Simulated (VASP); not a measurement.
# GaP2 (Pnnm) in VASP: further runs

GaP2 is run at these levels: PBE; tasks: relaxation of cell and atoms.

All numbers are computed with VASP 6.6.1; they aren't measurements. Logs are shortened: lines on timing, memory, paths and dates and some standing lists are left out, and cuts for length are marked.

**1. The cell of the first run**

The structure is orthorhombic, space group Pnnm (No. 58). Conventional cell: a = 4.960 Å, b = 6.126 Å, c = 3.641 Å, α = 90.00°, β = 90.00°, γ = 90.00°. Ga (site symmetry 2/m) has 6 P at 2.54 to 2.55 Å within 3.4 Å. P (site symmetry m) has 1 P at 2.10 Å and 3 Ga at 2.54 to 2.55 Å within 2.8 Å.

**2. Relaxation of cell and atoms, PBE**

Contents of INCAR:

```
SYSTEM = GaP2
  ALGO = Normal
  EDIFF = 1E-7
  EDIFFG = -0.001
  ENCUT = 600
  GGA = PE
  IBRION = 2
  ISIF = 3
  ISMEAR = 0
  LASPH = .True.
  LCHARG = .False.
  LREAL = .False.
  LWAVE = .False.
  NELM = 80
  NSW = 80
  PREC = Accurate
  SIGMA = 0.1
```

Contents of KPOINTS:

```
k-points
0
Gamma
  6 6 8
  0 0 0
```

Contents of POSCAR:

```
GaP2
1.0
    4.9601514686      0.0000000000      0.0000000000
    0.0000000000      6.1256280153      0.0000000000
    0.0000000000      0.0000000000      3.6409147096
Ga P
2 4
Direct
    0.5000000000      0.0000000000      0.5000000000
    0.0000000000      0.5000000000      0.0000000000
    0.1657770388      0.1069170420      0.0000000000
    0.8342229612      0.8930829580      0.0000000000
    0.6657770388      0.3930829580      0.5000000000
    0.3342229612      0.6069170420      0.5000000000
```

Potentials or basis: VASP PAW PBE potentials, release 64 (Ga_d, P).

Run with:

```console
> cat potpaw_PBE.64/Ga_d/POTCAR potpaw_PBE.64/P/POTCAR > POTCAR
> mpirun -np 1 vasp_std > vasp.out
```

OUTCAR:

```text
SYSTEM = GaP2
   EDIFF = 1E-7
   EDIFFG = -0.001
   ENCUT = 600
   GGA = PE
   IBRION = 2
   ISIF = 3
   ISMEAR = 0
   LASPH = .True.
   LREAL = .False.
   NELM = 80
   NSW = 80
   PREC = Accurate

 ion  position               nearest neighbor table
   1  0.500  0.000  0.500-   5 2.54   6 2.54   3 2.55   4 2.55   3 2.55   4 2.55
   2  0.000  0.500  0.000-   3 2.54   4 2.54   5 2.55   6 2.55   5 2.55   6 2.55
   3  0.166  0.107  0.000-   4 2.10   2 2.54   1 2.55   1 2.55
   4  0.834  0.893  0.000-   3 2.10   2 2.54   1 2.55   1 2.55
   5  0.666  0.393  0.500-   6 2.10   1 2.54   2 2.55   2 2.55
   6  0.334  0.607  0.500-   5 2.10   1 2.54   2 2.55   2 2.55

  LATTYP: Found a simple orthorhombic cell.
 ALAT       =     3.6409147096
 B/A-ratio  =     1.3623366281
 C/A-ratio  =     1.6824420520

  Lattice vectors:

 A1 = (   0.0000000000,   0.0000000000,   3.6409147096)
 A2 = (   4.9601514686,   0.0000000000,   0.0000000000)
 A3 = (   0.0000000000,   6.1256280153,   0.0000000000)

Analysis of symmetry for initial positions (statically):
=====================================================================
 Subroutine PRICEL returns:
 Original cell was already a primitive cell.

 Routine SETGRP: Setting up the symmetry group for a
 simple orthorhombic supercell.

 Subroutine GETGRP returns: Found  8 space group operations
 (whereof  4 operations were pure point group operations)
 out of a pool of  8 trial point group operations.

The static configuration has the point symmetry C_2h.
 The point group associated with its full space group is D_2h.

Analysis of symmetry for dynamics (positions and initial velocities):
=====================================================================
 Subroutine PRICEL returns:
 Original cell was already a primitive cell.

 Routine SETGRP: Setting up the symmetry group for a
 simple orthorhombic supercell.

 Subroutine GETGRP returns: Found  8 space group operations
 (whereof  4 operations were pure point group operations)
 out of a pool of  8 trial point group operations.

The dynamic configuration has the point symmetry C_2h.
 The point group associated with its full space group is D_2h.

 Subroutine INISYM returns: Found  8 space group operations
 (whereof  4 operations are pure point group operations),
 and found     1 'primitive' translations

----------------------------------------------------------------------------------------

                                     Primitive cell

  volume of cell :     110.6257

  direct lattice vectors                    reciprocal lattice vectors
     4.960151469  0.000000000  0.000000000     0.201606747  0.000000000  0.000000000
     0.000000000  6.125628015  0.000000000     0.000000000  0.163248568  0.000000000
     0.000000000  0.000000000  3.640914710     0.000000000  0.000000000  0.274656255

  length of vectors
     4.960151469  6.125628015  3.640914710     0.201606747  0.163248568  0.274656255

  position of ions in fractional coordinates (direct lattice)
     0.500000000  0.000000000  0.500000000
     0.000000000  0.500000000  0.000000000
     0.165777039  0.106917042  0.000000000
     0.834222961  0.893082958  0.000000000
     0.665777039  0.393082958  0.500000000
     0.334222961  0.606917042  0.500000000

  ion indices of the primitive-cell ions
   primitive index   ion index
                 1           1
                 2           2
                 3           3
                 4           4
                 5           5
                 6           6

----------------------------------------------------------------------------------------

 KPOINTS: k-points

Automatic generation of k-mesh.
 Grid dimensions read from file:
 generate k-points for:    6    6    8

 Generating k-lattice:

  Cartesian coordinates                     Fractional coordinates (reciprocal lattice)
     0.033601124  0.000000000  0.000000000     0.166666667  0.000000000  0.000000000
     0.000000000  0.027208095  0.000000000     0.000000000  0.166666667  0.000000000
     0.000000000  0.000000000  0.034332032     0.000000000  0.000000000  0.125000000

  Length of vectors
     0.033601124  0.027208095  0.034332032

  Shift w.r.t. Gamma in fractional coordinates (k-lattice)
     0.000000000  0.000000000  0.000000000

 Subroutine IBZKPT returns following result:
 ===========================================

 Found     80 irreducible k-points:

 Following reciprocal coordinates:
            Coordinates               Weight
  0.000000  0.000000  0.000000      1.000000
  0.166667  0.000000  0.000000      2.000000
  0.333333  0.000000  0.000000      2.000000
  0.500000  0.000000  0.000000      1.000000
  0.000000  0.166667  0.000000      2.000000
  0.166667  0.166667  0.000000      4.000000
[... 16 lines left out ...]
  0.333333  0.166667  0.125000      8.000000
  0.500000  0.166667  0.125000      4.000000
 [... further k-points ...]
   k-points           NKPTS =     80   k-points in BZ     NKDIM =     80   number of bands    NBANDS=     27
   number of dos      NEDOS =    301   number of ions     NIONS =      6
   total plane-waves  NPLWV =  60000
   dimension x,y,z NGX =    40 NGY =   50 NGZ =   30
   dimension x,y,z NGXF=    80 NGYF=  100 NGZF=   60
   ions per type =               2   4
   NGX,Y,Z   is equivalent  to a cutoff of  13.41, 13.57, 13.70 a.u.
   NGXF,Y,Z  is equivalent  to a cutoff of  26.81, 27.14, 27.40 a.u.
 SYSTEM =  GaP2
   PREC   = accura    normal or accurate (medium, high low for compatibility)
   ISTART =      0    job   : 0-new  1-cont  2-samecut
   ICHARG =      2    charge: 1-file 2-atom 10-const
   ISPIN  =      1    spin polarized calculation?
   LNONCOLLINEAR =      F non collinear calculations
   LSORBIT =      F    spin-orbit coupling
   LASPH  =      T    aspherical Exc in radial PAW
   ENCUT  =  600.0 eV  44.10 Ry    6.64 a.u.   9.91 12.23  7.27*2*pi/ulx,y,z
   NELM   =     80;   NELMIN=  2; NELMDL= -5     # of ELM steps
   EDIFF  = 0.1E-06   stopping-criterion for ELM
   LREAL  =      F    real-space projection
   EDIFFG = -.1E-02   stopping-criterion for IOM
   NSW    =     80    number of steps for IOM
   IBRION =      2    ionic relax: 0-MD 1-quasi-New 2-CG
   NFREE  =      1    steps in history (QN), initial steepest desc. (CG)
   ISIF   =      3    stress and relaxation
   ISYM   =      2    0-nonsym 1-usesym 2-fastsym
   POTIM  = 0.5000    time-step for ionic-motion
   TEBEG  =    0.0;   TEEND  =   0.0 temperature during run
   PSTRESS=    0.0 pullay stress
   NELECT =      46.0000    total number of electrons
   NUPDOWN=      -1.0000    fix difference up-down
   EMIN   =  10.00;   EMAX   =-10.00  energy-range for DOS
   EFERMI =   0.00;   METHOD = LEGACY
   ISMEAR =     0;   SIGMA  =   0.10  broadening in eV -4-tet -1-fermi 0-gaus
   EFERMI_NEDOS =   21; number of points for ismear=-14 and -15
   IALGO  =     38    algorithm
   IMIX   =      4    mixing-type and parameters
     AMIX     =   0.40;   BMIX     =  1.00
     AMIX_MAG =   1.60;   BMIX_MAG =  1.00
  volume/ion in A,a.u.               =      18.44       124.42
  Fermi-wavevector in a.u.,A,eV,Ry     =   1.221918  2.309090 20.314638  1.493084
  Thomas-Fermi vector in A             =   2.357083
   LORBIT       =      0    0 simple, 1 ext, 2 COOP (PROOUT), +10 PAW based schemes
   GGA     = PE    functional components
   LHFCALC =     F    Hartree Fock is set to
   AEXX    =    0.0000 exact exchange contribution
   IVDW    =     0    specifies the selected vdW correction
   LEPSILON=     F    determine dielectric tensor
   LRPA    =     F    only Hartree local field effects (RPA)
 conjugate gradient relaxation of ions
 non-spin polarized calculation
 Gauss-broadening in eV      SIGMA  =   0.10
  energy-cutoff  :      600.00
  volume of cell :      110.63
 maximum number of plane-waves:      3716
 NGX is ok and might be reduce to    40

--------------------------------------- Ionic step        1  -------------------------------------------

 number of electron      45.9999980 magnetization

 Free energy of the ion-electron system (eV)
  ---------------------------------------------------
  ext. energy  EPLUGINS =         0.00000000
  ---------------------------------------------------
  free energy    TOTEN  =       -27.52286658 eV

  energy without entropy =      -27.51454094  energy(sigma->0) =      -27.51870376

------------------------ aborting loop because EDIFF is reached ----------------------------------------

  FORCE on cell =-STRESS in cart. coord.  units (eV):
  Direction    XX          YY          ZZ          XY          YZ          ZX
  --------------------------------------------------------------------------------------
  -------------------------------------------------------------------------------------
  Total       -0.1181461     -0.0714420      0.0192877     -0.0000000      0.0000000      0.0000000
  in kB       -1.7110944     -1.0346844      0.2793409     -0.0000000      0.0000000      0.0000000
  external PRESSURE =      -0.8221460 kB  Pullay stress =       0.0000000 kB
[... 101 lines left out ...]
  FREE ENERGIE OF THE ION-ELECTRON SYSTEM (eV)
  ---------------------------------------------------
  free  energy   TOTEN  =       -27.5230960993 eV

  energy  without entropy=      -27.5147461168  energy(sigma->0) =      -27.51892111

[... ionic steps 4 to 15 ...]

--------------------------------------- Ionic step       16  -------------------------------------------

 number of electron      45.9999980 magnetization

------------------------ aborting loop because EDIFF is reached ----------------------------------------

  FORCE on cell =-STRESS in cart. coord.  units (eV):
  Direction    XX          YY          ZZ          XY          YZ          ZX
  --------------------------------------------------------------------------------------
  -------------------------------------------------------------------------------------
  Total        0.0026446     -0.0019869      0.0018917      0.0000000      0.0000000      0.0000000
  in kB        0.0382992     -0.0287740      0.0273950      0.0000000      0.0000000      0.0000000
  external PRESSURE =       0.0123068 kB  Pullay stress =       0.0000000 kB
[... 65 lines left out ...]
  energy  without entropy=      -27.5148412709  energy(sigma->0) =      -27.51898337

--------------------------------------- Ionic step       18  -------------------------------------------

 number of electron      45.9999980 magnetization

 Free energy of the ion-electron system (eV)
  ---------------------------------------------------
  ext. energy  EPLUGINS =         0.00000000
  ---------------------------------------------------
  free energy    TOTEN  =       -27.52312564 eV

  energy without entropy =      -27.51484638  energy(sigma->0) =      -27.51898601

 E-fermi :   5.8236     XC(G=0): -10.3675

 val. band max:        5.8093412282   @ k =   0.0000   0.0000   0.2500
 cond. band min:       5.8260020492   @ k =   0.3333   0.1667   0.5000
 fundamental gap:      0.0166608209
 Fermi energy:         5.8235940869

 k-point     1 :       0.0000    0.0000    0.0000
  band No.  band energies     occupation
      1      -9.0045      2.00000
      2      -8.8971      2.00000
      3      -8.8678      2.00000
      4      -8.8637      2.00000
      5      -8.8333      2.00000
      6      -8.8125      2.00000
[... 709 lines left out ...]
     26       8.7239      0.00000
     27       9.4382      0.00000

 [... further k-points ...]

------------------------ aborting loop because EDIFF is reached ----------------------------------------

  FORCE on cell =-STRESS in cart. coord.  units (eV):
  Direction    XX          YY          ZZ          XY          YZ          ZX
  --------------------------------------------------------------------------------------
  -------------------------------------------------------------------------------------
  Total        0.0032158     -0.0046762     -0.0042603      0.0000000      0.0000000      0.0000000
  in kB        0.0465693     -0.0677172     -0.0616952      0.0000000      0.0000000      0.0000000
  external PRESSURE =      -0.0276144 kB  Pullay stress =       0.0000000 kB
[... 21 lines left out ...]
  FREE ENERGIE OF THE ION-ELECTRON SYSTEM (eV)
  ---------------------------------------------------
  free  energy   TOTEN  =       -27.5231256372 eV

  energy  without entropy=      -27.5148463784  energy(sigma->0) =      -27.51898601

 reached required accuracy - stopping structural energy minimisation
```

It took 33 min on 1 thread of Intel Xeon Platinum 8259CL at 2.50GHz (Skylake/Cascade Lake), shared host; peak memory 0.41 GiB.

What came out:

* Free energy: -27.5231 eV
* Relaxed volume: 18.44 Å³/atom
* Relaxed cell: a = 4.961 Å, b = 6.125 Å, c = 3.641 Å, α = 90.00°, β = 90.00°, γ = 90.00°
* Space group after relaxing (to 0.1 Å): Pnnm (No. 58)
* Energy gained by relaxing: 0.0 meV/atom
* Ionic steps: 18
* Pressure after relaxing: 0.0 GPa
* Band gap on the k mesh: zero (bands 23 and 24 overlap by 3.60 eV)

Step by step:
```csv
step,energy change (eV),largest force (eV/Å),pressure (GPa),volume (Å³)
1,0.0000,0.0591,-0.08,110.63
2,-0.0001,0.0396,0.21,110.47
3,-0.0002,0.0055,0.06,110.54
4,-0.0002,0.0064,0.06,110.54
5,-0.0003,0.0019,0.00,110.64
6,-0.0003,0.0018,-0.01,110.65
7,-0.0003,0.0017,0.00,110.65
8,-0.0003,0.0017,0.00,110.65
9,-0.0003,0.0017,-0.01,110.65
10,-0.0003,0.0003,0.02,110.63
11,-0.0003,0.0007,0.00,110.63
12,-0.0003,0.0006,0.00,110.63
13,-0.0003,0.0005,0.01,110.63
14,-0.0003,0.0003,0.01,110.63
15,-0.0003,0.0025,-0.01,110.63
16,-0.0003,0.0024,0.00,110.63
17,-0.0003,0.0008,-0.01,110.64
18,-0.0003,0.0008,0.00,110.64
```

Final structure:
```
CELL_PARAMETERS angstrom
4.96088 0.00000 0.00000
0.00000 6.12492 0.00000
0.00000 0.00000 3.64120
ATOMIC_POSITIONS crystal
Ga 0.50000 0.00000 0.50000
Ga 0.00000 0.50000 0.00000
P 0.16547 0.10666 0.00000
P 0.83453 0.89334 0.00000
P 0.66547 0.39334 0.50000
P 0.33453 0.60666 0.50000
```

**3. Relaxation of cell and atoms, PBE**

This run uses another cell than the first one, of 18.53 Å³/atom.

Contents of INCAR:

```
ALGO = Normal
EDIFF = 1E-6
EDIFFG = -0.01
ENCUT = 600
GGA = PE
IBRION = 2
ISIF = 3
ISMEAR = 0
LASPH = T
LCHARG = F
LREAL = F
LWAVE = F
NELM = 100
NSW = 100
PREC = Accurate
SIGMA = 0.1
```

Contents of KPOINTS:

```
k-points
0
Gamma
  6 6 8
```

Contents of POSCAR:

```
GaP2
1.0
    4.9346187066      0.0000000000      0.0000000000
    0.0000000000      6.1378444721      0.0000000000
    0.0000000000      0.0000000000      3.6713431875
Ga P
2 4
Direct
    0.5000000000      0.0000000000      0.5000000000
    0.0000000000      0.5000000000      0.0000000000
    0.1663767795      0.1055121693      0.0000000000
    0.8336232205      0.8944878307      0.0000000000
    0.6663767795      0.3944878307      0.5000000000
    0.3336232205      0.6055121693      0.5000000000
```

Potentials or basis: VASP PAW PBE potentials, release 64 (Ga_d, P).

Run with:

```console
> cat potpaw_PBE.64/Ga_d/POTCAR potpaw_PBE.64/P/POTCAR > POTCAR
> mpirun -np 1 vasp_std > vasp.out
```

Wall time 29 min (1 thread of Intel Xeon Platinum 8259CL at 2.50GHz (Skylake/Cascade Lake), shared host); peak memory 0.41 GiB.

The run converged. Its results:

```
Free energy                           : -27.5232 eV
Relaxed volume                        : 18.45 Å³/atom
Relaxed cell                          : a = 4.960 Å, b = 6.127 Å, c = 3.642 Å, α = 90.00°, β = 90.00°, γ = 90.00°
Space group after relaxing (to 0.1 Å) : Pnnm (No. 58)
Energy gained by relaxing             : 0.4 meV/atom
Ionic steps                           : 12
Pressure after relaxing               : 0.0 GPa
Largest force after relaxing          : 0.005 eV/Å
Band gap on the k mesh                : zero (bands 23 and 24 overlap by 3.60 eV)
```

Forces in eV/Å, atoms in the order of the input:
```
Ga   0.000  0.000  0.000
Ga   0.000  0.000  0.000
P    0.002  0.004  0.000
P   -0.002 -0.004  0.000
P    0.002 -0.004  0.000
P   -0.002  0.004  0.000
```

Step by step:
```
step  energy change (eV)  largest force (eV/Å)  pressure (GPa)  volume (Å³)
   1              0.0000                0.1112           -0.05       111.20
   2             -0.0011                0.0701           -0.27       111.10
   3             -0.0012                0.0352           -0.25       111.12
   4             -0.0017                0.0307            0.05       110.66
   5             -0.0017                0.0297            0.16       110.60
   6             -0.0017                0.0299            0.05       110.65
   7             -0.0017                0.0297            0.09       110.62
   8             -0.0019                0.0176            0.07       110.62
   9             -0.0022                0.0138            0.05       110.62
  10             -0.0023                0.0241           -0.10       110.74
  11             -0.0023                0.0182           -0.04       110.71
  12             -0.0024                0.0047           -0.01       110.67
```

Final structure:
```xyz
6
Lattice="4.9597 0.0000 0.0000 0.0000 6.1272 0.0000 0.0000 0.0000 3.6418" Properties=species:S:1:pos:R:3 pbc="T T T"
Ga    2.4799    0.0000    1.8209
Ga    0.0000    3.0636    0.0000
P     0.8207    0.6533    3.6418
P     4.1390    5.4739    0.0000
P     3.3006    2.4103    1.8209
P     1.6591    3.7169    1.8209
```

Levels at points of the mesh, in eV from the Fermi level:
```tsv
k point	band 20	band 21	band 22	band 23	band 24	band 25	band 26	band 27
(0.00, 0.00, 0.00)	-2.66	-0.82	0.70	1.48	1.85	2.51	3.05	3.16
(0.50, 0.00, 0.00)	-1.34	-0.40	-0.40	0.48	0.48	2.55	2.55	3.20
(0.00, 0.50, 0.00)	-1.94	-1.39	-1.39	1.87	1.87	1.93	1.93	3.94
(0.50, 0.50, 0.00)	-1.19	-0.98	-0.98	-0.17	-0.17	1.56	1.56	4.11
(0.00, 0.00, 0.50)	-3.53	-1.56	-1.56	-1.36	-1.36	1.53	1.53	2.45
(0.50, 0.00, 0.50)	-3.85	-2.79	-2.79	0.93	0.93	3.98	3.98	4.41
(0.00, 0.50, 0.50)	-2.57	-2.05	-2.05	-1.72	-1.72	0.36	0.36	4.69
(0.50, 0.50, 0.50)	-2.45	-1.30	-1.30	-0.15	-0.15	1.88	1.88	4.59
```
